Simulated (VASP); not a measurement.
# Si in VASP: single point with r2SCAN

Aim: the single point of Si with r2SCAN.

All numbers are computed with VASP 6.6.1; they aren't measurements. Logs are shortened: lines on timing, memory, paths and dates and some standing lists are left out, and cuts for length are marked.

### 1 The cell of the first run

The typed cell holds 8 atoms: a = 5.218 Å, b = 5.218 Å, c = 5.913 Å, α = 90.00°, β = 90.00°, γ = 56.14°.

### 2 Single point, r2SCAN (strain +0.1000 x Voigt [0, 0, 1, 0, 0, 0])

Contents of POSCAR:

```
Si
1.0
    4.6041643450     -2.4553413441      0.0000000000
    4.6041643450      2.4553413441      0.0000000000
    0.0000000000      0.0000000000      5.9128043832
Si
8
Direct
    0.4999882949      0.5000117051      0.7708469308
    0.5000117051      0.4999882949      0.2291530692
    0.0000117051      0.9999882949      0.2708469308
    0.9999882949      0.0000117051      0.7291530692
    0.7251470617      0.7251470617      0.5000000000
    0.2251470617      0.2251470617      0.0000000000
    0.2748529383      0.2748529383      0.5000000000
    0.7748529383      0.7748529383      0.0000000000
```

Contents of INCAR.step1:

```
ALGO = Normal
EDIFF = 1E-4
ENCUT = 520
GGA = PE
ISMEAR = 0
LASPH = T
LCHARG = F
LREAL = F
LWAVE = T
NBANDS = 26
NELM = 60
PREC = Accurate
SIGMA = 0.15
```

Contents of INCAR.step2:

```
ALGO = Normal
EDIFF = 1E-6
ENCUT = 520
ISIF = 2
ISMEAR = 0
ISTART = 1
LASPH = T
LCHARG = T
LELF = T
LMIXTAU = T
LREAL = F
LVHAR = T
LWAVE = F
METAGGA = R2SCAN
NBANDS = 26
NELM = 60
PREC = Accurate
SIGMA = 0.15
```

Contents of KPOINTS:

```
k-points
0
Gamma
  10 10 8
```

Potentials or basis: VASP PAW PBE potentials, release 64 (Si).

The run is started by

```bash
> cat potpaw_PBE.64/Si/POTCAR > POTCAR
> cp INCAR.step1 INCAR
> mpirun -np 1 vasp_std > vasp.out
> cp INCAR.step2 INCAR
> mpirun -np 1 vasp_std > vasp.out
```

OUTCAR:

```text
EDIFF = 1E-6
   ENCUT = 520
   ISIF = 2
   ISMEAR = 0
   ISTART = 1
   LASPH = T
   LREAL = F
   METAGGA = R2SCAN
   NELM = 60
   PREC = Accurate

 ion  position               nearest neighbor table
   1  0.500  0.500  0.771-   4 2.47   4 2.47   5 2.62   7 2.62   2 2.71   6 2.87   8 2.87
   2  0.500  0.500  0.229-   3 2.47   3 2.47   5 2.62   7 2.62   1 2.71   6 2.87   8 2.87
   3  0.000  1.000  0.271-   2 2.47   2 2.47   6 2.62   8 2.62   4 2.71   7 2.87   5 2.87
   4  1.000  0.000  0.729-   1 2.47   1 2.47   6 2.62   8 2.62   3 2.71   7 2.87   5 2.87
   5  0.725  0.725  0.500-   7 2.50   7 2.50   1 2.62   2 2.62   3 2.87   4 2.87   8 2.99   8 2.99

   6  0.225  0.225  0.000-   8 2.50   8 2.50   3 2.62   4 2.62   1 2.87   2 2.87   7 2.99   7 2.99

   7  0.275  0.275  0.500-   5 2.50   5 2.50   1 2.62   2 2.62   3 2.87   4 2.87   6 2.99   6 2.99

   8  0.775  0.775  0.000-   6 2.50   6 2.50   3 2.62   4 2.62   1 2.87   2 2.87   5 2.99   5 2.99

  LATTYP: Found a base centered orthorhombic cell.
 ALAT       =     4.9106826882
 B/A-ratio  =     1.8751626352
 C/A-ratio  =     1.2040697310

  Lattice vectors:

 A1 = (  -4.6041643450,  -2.4553413441,   0.0000000000)
 A2 = (   4.6041643450,  -2.4553413441,   0.0000000000)
 A3 = (   0.0000000000,   0.0000000000,   5.9128043832)

Analysis of symmetry for initial positions (statically):
=====================================================================
 Subroutine PRICEL returns:
 Original cell was already a primitive cell.

 Routine SETGRP: Setting up the symmetry group for a
 base centered orthorhombic supercell.

 Subroutine GETGRP returns: Found  8 space group operations
 (whereof  4 operations were pure point group operations)
 out of a pool of  8 trial point group operations.

The static configuration has the point symmetry C_2h.
 The point group associated with its full space group is D_2h.

Analysis of symmetry for dynamics (positions and initial velocities):
=====================================================================
 Subroutine PRICEL returns:
 Original cell was already a primitive cell.

 Routine SETGRP: Setting up the symmetry group for a
 base centered orthorhombic supercell.

 Subroutine GETGRP returns: Found  8 space group operations
 (whereof  4 operations were pure point group operations)
 out of a pool of  8 trial point group operations.

The dynamic configuration has the point symmetry C_2h.
 The point group associated with its full space group is D_2h.

 Subroutine INISYM returns: Found  8 space group operations
 (whereof  4 operations are pure point group operations),
 and found     1 'primitive' translations

----------------------------------------------------------------------------------------

                                     Primitive cell

  volume of cell :     133.6861

  direct lattice vectors                    reciprocal lattice vectors
     4.604164345 -2.455341344  0.000000000     0.108597340 -0.203637674  0.000000000
     4.604164345  2.455341344  0.000000000     0.108597340  0.203637674  0.000000000
     0.000000000  0.000000000  5.912804383     0.000000000  0.000000000  0.169124486

  length of vectors
     5.217952705  5.217952705  5.912804383     0.230784931  0.230784931  0.169124486

  position of ions in fractional coordinates (direct lattice)
     0.499988295  0.500011705  0.770846931
     0.500011705  0.499988295  0.229153069
     0.000011705  0.999988295  0.270846931
     0.999988295  0.000011705  0.729153069
     0.725147062  0.725147062  0.500000000
     0.225147062  0.225147062  0.000000000
     0.274852938  0.274852938  0.500000000
     0.774852938  0.774852938  0.000000000

  ion indices of the primitive-cell ions
   primitive index   ion index
                 1           1
                 2           2
                 3           3
                 4           4
                 5           5
                 6           6
                 7           7
                 8           8

----------------------------------------------------------------------------------------

 KPOINTS: k-points

Automatic generation of k-mesh.
 Grid dimensions read from file:
 generate k-points for:   10   10    8

 Generating k-lattice:

  Cartesian coordinates                     Fractional coordinates (reciprocal lattice)
     0.010859734 -0.020363767  0.000000000     0.100000000 -0.000000000  0.000000000
     0.010859734  0.020363767  0.000000000    -0.000000000  0.100000000  0.000000000
     0.000000000  0.000000000  0.021140561     0.000000000  0.000000000  0.125000000

  Length of vectors
     0.023078493  0.023078493  0.021140561

  Shift w.r.t. Gamma in fractional coordinates (k-lattice)
     0.000000000  0.000000000  0.000000000

 Subroutine IBZKPT returns following result:
 ===========================================

 Found    155 irreducible k-points:

 Following reciprocal coordinates:
            Coordinates               Weight
  0.000000  0.000000  0.000000      1.000000
  0.100000  0.000000  0.000000      4.000000
  0.200000  0.000000  0.000000      4.000000
  0.300000 -0.000000  0.000000      4.000000
  0.400000  0.000000  0.000000      4.000000
  0.500000  0.000000  0.000000      2.000000
[... 16 lines left out ...]
  0.300000  0.300000  0.000000      2.000000
  0.400000  0.300000  0.000000      4.000000
 [... further k-points ...]
   k-points           NKPTS =    155   k-points in BZ     NKDIM =    155   number of bands    NBANDS=     26
   number of dos      NEDOS =    301   number of ions     NIONS =      8
   total plane-waves  NPLWV =  76800
   dimension x,y,z NGX =    40 NGY =   40 NGZ =   48
   dimension x,y,z NGXF=    80 NGYF=   80 NGZF=   96
   ions per type =               8
   NGX,Y,Z   is equivalent  to a cutoff of  12.74, 12.74, 13.50 a.u.
   NGXF,Y,Z  is equivalent  to a cutoff of  25.49, 25.49, 26.99 a.u.
 SYSTEM =  unknown system
   PREC   = accura    normal or accurate (medium, high low for compatibility)
   ISTART =      1    job   : 0-new  1-cont  2-samecut
   ICHARG =      0    charge: 1-file 2-atom 10-const
   ISPIN  =      1    spin polarized calculation?
   LNONCOLLINEAR =      F non collinear calculations
   LSORBIT =      F    spin-orbit coupling
   LASPH  =      T    aspherical Exc in radial PAW
   ENCUT  =  520.0 eV  38.22 Ry    6.18 a.u.   9.70  9.70 10.99*2*pi/ulx,y,z
   NELM   =     60;   NELMIN=  2; NELMDL=  0     # of ELM steps
   EDIFF  = 0.1E-05   stopping-criterion for ELM
   LREAL  =      F    real-space projection
   EDIFFG = 0.1E-04   stopping-criterion for IOM
   NSW    =      0    number of steps for IOM
   IBRION =     -1    ionic relax: 0-MD 1-quasi-New 2-CG
   NFREE  =      0    steps in history (QN), initial steepest desc. (CG)
   ISIF   =      2    stress and relaxation
   ISYM   =      2    0-nonsym 1-usesym 2-fastsym
   POTIM  = 0.5000    time-step for ionic-motion
   TEBEG  =    0.0;   TEEND  =   0.0 temperature during run
   PSTRESS=    0.0 pullay stress
   NELECT =      32.0000    total number of electrons
   NUPDOWN=      -1.0000    fix difference up-down
   EMIN   =  10.00;   EMAX   =-10.00  energy-range for DOS
   EFERMI =   0.00;   METHOD = LEGACY
   ISMEAR =     0;   SIGMA  =   0.15  broadening in eV -4-tet -1-fermi 0-gaus
   EFERMI_NEDOS =   21; number of points for ismear=-14 and -15
   IALGO  =     38    algorithm
   IMIX   =      4    mixing-type and parameters
     AMIX     =   0.40;   BMIX     =  1.00
     AMIX_MAG =   1.60;   BMIX_MAG =  1.00
  volume/ion in A,a.u.               =      16.71       112.77
  Fermi-wavevector in a.u.,A,eV,Ry     =   1.016474  1.920857 14.057791  1.033219
  Thomas-Fermi vector in A             =   2.149819
   LORBIT       =      0    0 simple, 1 ext, 2 COOP (PROOUT), +10 PAW based schemes
   METAGGA = R2SCAN    functional components
   LHFCALC =     F    Hartree Fock is set to
   AEXX    =    0.0000 exact exchange contribution
   IVDW    =     0    specifies the selected vdW correction
   LEPSILON=     F    determine dielectric tensor
   LRPA    =     F    only Hartree local field effects (RPA)
 non-spin polarized calculation
 Gauss-broadening in eV      SIGMA  =   0.15
  energy-cutoff  :      520.00
  volume of cell :      133.69
 maximum number of plane-waves:      3622
   NGX = 19   NGY = 19   NGZ = 21

 number of electron      31.9999996 magnetization

 Free energy of the ion-electron system (eV)
  ---------------------------------------------------
  ext. energy  EPLUGINS =         0.00000000
  ---------------------------------------------------
  free energy    TOTEN  =       -66.11657399 eV

  energy without entropy =      -66.08361975  energy(sigma->0) =      -66.10009687

 E-fermi :   8.0768     XC(G=0): -11.0896

 val. band max:        8.0757433801   @ k =  -0.3000   0.3000   0.3750
 cond. band min:       8.0777187390   @ k =  -0.1000   0.1000   0.2500
 fundamental gap:      0.0019753589
 Fermi energy:         8.0767797700

 k-point     1 :       0.0000    0.0000    0.0000
  band No.  band energies     occupation
      1      -5.6621      2.00000
      2      -1.4967      2.00000
      3      -1.4747      2.00000
      4       0.8548      2.00000
      5       1.4076      2.00000
      6       1.6104      2.00000
[... 18 lines left out ...]
     25      15.5132      0.00000
     26      15.7526      0.00000

 k-point     2 :       0.1000    0.0000    0.0000
  band No.  band energies     occupation
      1      -5.5814      2.00000
      2      -1.4203      2.00000
      3      -1.3983      2.00000
      4       0.5763      2.00000
      5       0.5927      2.00000
      6       1.2973      2.00000
[... 18 lines left out ...]
     25      14.9404      0.00000
     26      15.4829      0.00000

 k-point     3 :       0.2000    0.0000    0.0000
  band No.  band energies     occupation
      1      -5.3397      2.00000
      2      -1.1918      2.00000
      3      -1.1748      2.00000
      4      -0.6275      2.00000
      5       0.2175      2.00000
      6       0.7645      2.00000
[... 572 lines left out ...]
 k-point    23 :       0.3000    0.3000    0.0000
  band No.  band energies     occupation
      1      -5.0209      2.00000
      2      -2.1896      2.00000
      3      -1.0169      2.00000
      4      -0.9493      2.00000
      5       0.0298      2.00000
      6       1.7387      2.00000
[... 18 lines left out ...]
     25      12.7813      0.00000
     26      13.2671      0.00000

 k-point    24 :       0.4000    0.3000    0.0000
  band No.  band energies     occupation
      1      -4.7283      2.00000
      2      -2.5969      2.00000
      3      -0.8126      2.00000
      4      -0.7509      2.00000
      5      -0.6421      2.00000
      6       1.9887      2.00000
[... 18 lines left out ...]
     25      12.3033      0.00000
     26      12.6152      0.00000

 [... further k-points ...]
[... 5 lines left out ...]
  --------------------------------------------------------------------------------------
  -------------------------------------------------------------------------------------
  Total       -5.6711375     -4.0353163    -10.2094699      0.0000000      0.0000000      0.0000000
  in kB      -67.9664462    -48.3617450   -122.3566490      0.0000000      0.0000000      0.0000000
  external PRESSURE =     -79.5616134 kB  Pullay stress =       0.0000000 kB

 VOLUME and BASIS-vectors are now :
 -----------------------------------------------------------------------------
  energy-cutoff  :      520.00
  volume of cell :      133.69
      direct lattice vectors                 reciprocal lattice vectors
     4.604164345 -2.455341344  0.000000000     0.108597340 -0.203637674  0.000000000
     4.604164345  2.455341344  0.000000000     0.108597340  0.203637674  0.000000000
     0.000000000  0.000000000  5.912804383     0.000000000  0.000000000  0.169124486

 POSITION                                       TOTAL-FORCE (eV/Angst)
 -----------------------------------------------------------------------------------
      4.60416      0.00006      4.55787         0.000000     -0.000176     -0.004347
      4.60416     -0.00006      1.35494         0.000000      0.000176      0.004347
      4.60416      2.45528      1.60146         0.000000      0.000176     -0.004347
      4.60416     -2.45528      4.31134         0.000000     -0.000176      0.004347
      6.67739      0.00000      2.95640        -0.189033      0.000000      0.000000
      2.07323      0.00000      0.00000        -0.189033      0.000000     -0.000000
      2.53094      0.00000      2.95640         0.189033      0.000000     -0.000000
      7.13510      0.00000      0.00000         0.189033      0.000000      0.000000
 -----------------------------------------------------------------------------------
    total drift:                                0.000000     -0.000000      0.000000

  FREE ENERGIE OF THE ION-ELECTRON SYSTEM (eV)
  ---------------------------------------------------
  free  energy   TOTEN  =       -66.1165739933 eV

  energy  without entropy=      -66.0836197478  energy(sigma->0) =      -66.10009687
```

It took 56 min on 1 thread of AMD EPYC 7R13, shared host; peak memory 0.49 GiB.

What came out:

| Quantity | Value |
| --- | --- |
| Free energy | -66.1166 eV |
| Pressure | -8.0 GPa |
| Largest force | 0.189 eV/Å |
| Band gap on the k mesh | zero (bands 16 and 17 overlap by 3.74 eV) |

Forces on the atoms (eV/Å):
```
Si   0.000  0.000 -0.004
Si   0.000  0.000  0.004
Si   0.000  0.000 -0.004
Si   0.000  0.000  0.004
Si  -0.189  0.000  0.000
Si  -0.189  0.000  0.000
Si   0.189  0.000  0.000
Si   0.189  0.000  0.000
```

Caveat: the cell differs from its parent crystal (strain +0.1000 x Voigt [0, 0, 1, 0, 0, 0]); the stress differs along the axes, from -12 to -5 GPa; the PAW data sets were made with another functional, which shifts forces and pressure a little.
